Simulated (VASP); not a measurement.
Crystal: HgS.

```
CELL_PARAMETERS angstrom
4.16228 0.00000 0.00000
-2.08114 3.60464 0.00000
0.00000 0.00000 9.50484
ATOMIC_POSITIONS crystal
Hg 0.71362 0.00000 0.66667
Hg 0.00000 0.71362 0.33333
Hg 0.28638 0.28638 0.00000
S 0.49860 0.00000 0.16667
S 0.00000 0.49860 0.83333
S 0.50140 0.50140 0.50000
```

* Program: VASP 6.6.1
* Task: relaxation of cell and atoms
* Functional: LDA
* Potentials or basis: VASP PAW LDA potentials, release 64 (Hg, S)
* Cutoff: 500 eV
* k mesh: 9 × 9 × 4
* Occupations: gaussian, width 0.02 eV
* Spin: no spin polarisation

At the start: pressure -2.8 GPa; volume 23.77 Å³/atom.

**Question.** How do energy, volume and symmetry change on relaxing?

**Answer.** Over 22 steps the energy falls by 15.7 meV/atom and the volume is 21.85 Å³/atom (-8.1 %); space group P3_221 (No. 154, to 0.1 Å) before and after.

Step by step:
```tsv
step	energy change (eV)	largest force (eV/Å)	pressure (GPa)	volume (Å³)
1	0.0000	0.1510	-2.82	142.61
2	-0.0313	0.4351	1.80	134.16
3	-0.0503	0.2008	-0.11	137.25
4	-0.0562	0.1712	-0.08	136.67
5	-0.0689	0.0885	0.01	134.90
6	-0.0719	0.1408	0.37	131.42
7	-0.0742	0.1197	0.21	132.77
8	-0.0774	0.1027	-0.47	133.49
9	-0.0774	0.1016	-0.52	133.54
10	-0.0792	0.0953	-0.48	133.40
11	-0.0838	0.0767	-0.39	132.99
12	-0.0902	0.0412	-0.19	132.17
13	-0.0917	0.0474	0.27	130.53
14	-0.0929	0.0246	0.08	131.18
15	-0.0936	0.0104	-0.04	131.29
16	-0.0940	0.0094	-0.19	131.44
17	-0.0944	0.0072	0.05	131.04
18	-0.0944	0.0065	0.04	131.06
19	-0.0944	0.0055	0.01	131.10
20	-0.0944	0.0053	-0.01	131.12
21	-0.0944	0.0052	-0.01	131.13
22	-0.0944	0.0047	0.01	131.10
```

Final structure:
```cif
data_structure
_symmetry_space_group_name_H-M 'P 1'
_symmetry_Int_Tables_number 1
_cell_length_a 4.0350
_cell_length_b 4.0350
_cell_length_c 9.2980
_cell_angle_alpha 90.000
_cell_angle_beta 90.000
_cell_angle_gamma 120.000
_cell_volume 131.10
loop_
_atom_site_label
_atom_site_type_symbol
_atom_site_fract_x
_atom_site_fract_y
_atom_site_fract_z
_atom_site_occupancy
Hg1 Hg 0.67910 0.00000 0.66667 1
Hg2 Hg 0.00000 0.67910 0.33333 1
Hg3 Hg 0.32090 0.32090 0.00000 1
S1 S 0.52295 0.00000 0.16667 1
S2 S 0.00000 0.52295 0.83333 1
S3 S 0.47705 0.47705 0.50000 1
```

Time and hardware: the LDA cell relaxation behind this (6 atoms in its input) needed 68 min of wall time on one MPI rank of Intel Xeon 8259CL. The command was `mpirun -np 1 vasp_std > vasp.out`. The host was shared, so the time is rough.
